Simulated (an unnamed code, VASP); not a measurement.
## One calculation of Ba2Ir, two programs

Contents of INCAR:

```
ALGO     = Normal         # electronic algorithm
EDIFF    = 1E-6           # SCF threshold, eV
EDIFFG   = -0.04          # ionic threshold
ENCUT    = 600            # plane-wave cutoff, eV
GGA      = PE             # functional
IBRION   = 2              # ionic algorithm
ISIF     = 3              # what is computed and relaxed
ISMEAR   = 0              # smearing method
LASPH    = True           # aspherical terms in the spheres
LCHARG   = False          # write CHGCAR
LREAL    = False          # projectors in reciprocal space
LWAVE    = False          # write WAVECAR
NELM     = 100            # most SCF steps
NSW      = 90             # ionic steps
PREC     = Accurate       # precision mode
SIGMA    = 0.1            # smearing width, eV
```

The input KPOINTS:

```
k-points
0
Gamma
  6 6 4
```

POSCAR

```
Ba2Ir
1.0
    4.4644060427      0.0000000000      0.0000000000
   -2.2322030213      3.8662890458      0.0000000000
    0.0000000000      0.0000000000      4.8203719730
Ba Ir
2 1
Direct
    0.3333333333      0.6666666667      0.5000000000
    0.6666666667      0.3333333333      0.5000000000
    0.0000000000      0.0000000000      0.0000000000
```

Input for the unnamed code:

```yaml
crystal:
  lattice:
    - [4.4644060427, 0.0, 0.0]
    - [-2.2322030213, 3.8662890458, 0.0]
    - [0.0, 0.0, 4.820371973]
  atoms:
    - { symbol: Ba, position: [0.3333333333, 0.6666666667, 0.5] }
    - { symbol: Ba, position: [0.6666666667, 0.3333333333, 0.5] }
    - { symbol: Ir, position: [0.0, 0.0, 0.0] }
basis:
  ecutwfc: 420
kpoints:
  mp_grid: { grid: [6, 6, 4] }
hamiltonian:
  xc: pbe
scf:
  occupations: { method: gaussian, width: 0.1 }
  lower_state_search: "off"
output:
  forces: true
  stress: true
  eigenvalues: true
relax:
  adjacent_minimum: "off"
  f_tol: 0.04
  max_steps: 70
  cell: { stress_tol: 0.4 }
```

Alike in both runs: task relaxation of cell and atoms; functional PBE; k mesh 6 × 6 × 4; occupations gaussian, width 0.1 eV; no spin polarisation.

```csv
,VASP,unnamed code
version,VASP 6.6.1,unnamed code
potentials or method,"VASP PAW PBE potentials, release 64 (Ba_sv, Ir)","scalar-relativistic, plane waves, PAW"
plane-wave cutoff (eV),600,420
valence electrons in the cell,29,37
```

|  | VASP | unnamed code | unnamed code less VASP |
| --- | --- | --- | --- |
| gap on the k mesh at the Fermi level, each at its own relaxed structure (eV) | none | none | - |
| relaxed volume (Å³/atom) | 29.47 | 28.11 | -1.352 |
| relaxed length of the cell vector where the two differ most in proportion (Å) | 5.471 | 5.377 | -0.0932 |

A gap of «none» marks a metal or a gap that the smearing closes. VASP's potentials hold 29 valence electrons a cell and the unnamed code's 37, so a difference there can come from the potentials and not from the codes.

Neither program's run includes spin-orbit coupling.

Time and hardware:

|  | unnamed code | VASP |
| --- | --- | --- |
| wall time | 39 s | not given |
| run on | 1 thread | 1 core |
| processor | Arm Neoverse V2 | virtual AMD Turin |
| launch command | `dft run input.yaml --threads 1 --pin off --max-ram 2560MiB --backend cpu --events-out ev --progress --plain --runs-dir out` | `mpirun -np 1 vasp_std > vasp.out` |

Each time is that of a single run on a shared host, so it is rough. The unnamed code's time covers its whole relaxation, of 12 steps. The unnamed code was a development build.
